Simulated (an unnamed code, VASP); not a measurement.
## Ta2C: VASP beside the unnamed code

Contents of INCAR:

```
PREC = Accurate ; ENCUT = 520
EDIFF = 1E-6 ; ISMEAR = 0
SIGMA = 0.15 ; LREAL = False
LASPH = True ; NELM = 60
ALGO = Normal ; ISIF = 2
LWAVE = False ; LCHARG = True
GGA = PS ; LELF = True
LVHAR = True ; NBANDS = 20
```

KPOINTS

```
Automatic mesh
0
Gamma
  18 18 10
```

File POSCAR:

```
Ta2C
1.0
    3.1726832220      0.0000000000      0.0000000000
   -1.5863416110      2.7476242684      0.0000000000
    0.0000000000      0.0000000000      4.7980532726
Ta C
2 1
Direct
    0.3333333333      0.6666666667      0.2528761934
    0.6666666667      0.3333333333      0.7471238066
    0.0000000000      0.0000000000      0.0000000000
```

Input for the unnamed code:

```yaml
crystal:
  lattice:
    - [3.172683222, 0.0, 0.0]
    - [-1.586341611, 2.7476242684, 0.0]
    - [0.0, 0.0, 4.7980532726]
  atoms:
    - { symbol: Ta, position: [0.3333333333, 0.6666666667, 0.2528761934] }
    - { symbol: Ta, position: [0.6666666667, 0.3333333333, 0.7471238066] }
    - { symbol: C, position: [0.0, 0.0, 0.0] }
basis:
  ecutwfc: 420
kpoints:
  mp_grid: { grid: [18, 18, 10] }
hamiltonian:
  xc: pbesol
scf:
  occupations: { method: gaussian, width: 0.15 }
output:
  forces: true
  stress: true
  eigenvalues: true
```

Change from the starting cell: strain +0.025 along x and y, -0.025 along z, atoms carried along.

Alike in both runs: task single point; functional PBEsol; k mesh 18 × 18 × 10; occupations gaussian, width 0.15 eV; no spin polarisation.

|  | VASP | unnamed code |
| --- | --- | --- |
| version | VASP 6.6.1 | unnamed code |
| potentials or method | VASP PAW PBE potentials, release 64 (Ta_pv, C) | scalar-relativistic, plane waves, PAW |
| plane-wave cutoff (eV) | 520 | 420 |
| valence electrons in the cell | 26 | 30 |

|  | VASP | unnamed code | unnamed code less VASP |
| --- | --- | --- | --- |
| gap on the k mesh at the Fermi level (eV) | none | none | - |
| pressure (GPa) | -5.6 | -6.0 | -0.44 |
| traceless stress, the component that is largest in VASP (GPa) | 11.45 | 11.51 | +0.057 |
| rms of the force components (eV/Å) | 0.041 | 0.062 | +0.0204 |

VASP's potentials were made for PBE, not for PBEsol. Atom by atom the forces differ by 0.020 eV/Å (rms over components). A gap of «none» marks a metal or a gap that the smearing closes. VASP's potentials hold 26 valence electrons a cell and the unnamed code's 30, so a difference there can come from the potentials and not from the codes.

Spin-orbit coupling is off throughout.

Cost of the runs:

|  | VASP | unnamed code |
| --- | --- | --- |
| wall time | not given | 2.4 s |
| run on | 1 core | 2 threads |
| processor | Intel Xeon 8259CL | AMD EPYC 9R45 (Zen 5) |
| launch command | `mpirun -np 1 vasp_std > vasp.out` | `dft run input.yaml --threads 2 --pin off --max-ram 5120MiB --backend cpu --events-out ev --progress --plain --runs-dir out` |

Each run was timed once on a shared host, so it is rough. A time includes anything else that the run computed. The unnamed code was a development build. These times show the scale of the cost.
